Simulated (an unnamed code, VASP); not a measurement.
## Two plane-wave programs on SnO

```
CELL_PARAMETERS angstrom
3.80200 0.00000 0.00000
0.00000 3.80200 0.00000
0.00000 0.00000 4.83600
ATOMIC_POSITIONS crystal
Sn 0.00000 0.50000 0.19197
Sn 0.50000 0.00000 0.76150
O 0.00000 0.00000 0.00000
O 0.50000 0.50000 0.00000
```

Alike in both runs: task single point; functional PBEsol; dispersion D3(BJ); k mesh 12 × 12 × 10; occupations gaussian, width 0.15 eV; no spin polarisation.

|  | VASP | unnamed code |
| --- | --- | --- |
| version | VASP 6.6.1 | unnamed code |
| potentials or method | VASP PAW PBE potentials, release 64 (Sn_d, O) | scalar-relativistic, plane waves, PAW |
| plane-wave cutoff (eV) | 520 | 420 |
| valence electrons in the cell | 40 | 40 |

|  | VASP | unnamed code | unnamed code less VASP |
| --- | --- | --- | --- |
| gap on the k mesh at the Fermi level (eV) | 0.61 | 0.60 | -0.007 |
| least direct gap on the mesh (eV) | 1.70 | 1.74 | +0.043 |
| pressure (GPa) | 6.4 | 6.0 | -0.35 |
| traceless stress, the component that is largest in VASP (GPa) | -0.19 | -0.13 | +0.067 |
| rms of the force components (eV/Å) | 1.127 | 1.088 | -0.0390 |

VASP's potentials were made for PBE, not for PBEsol. Atom by atom the forces differ by 0.044 eV/Å (rms over components).

Cost of the runs:

- unnamed code: 15 s of wall time on 1 thread of an Intel Xeon 6975P-C (Granite Rapids), started by `dft run input.yaml --threads 1 --pin off --max-ram 2560MiB --backend cpu --events-out ev --progress --plain --runs-dir out`.

Each time is that of a single run on a shared host, so it is rough. A run may also have computed things that aren't shown. The unnamed code was a development build.
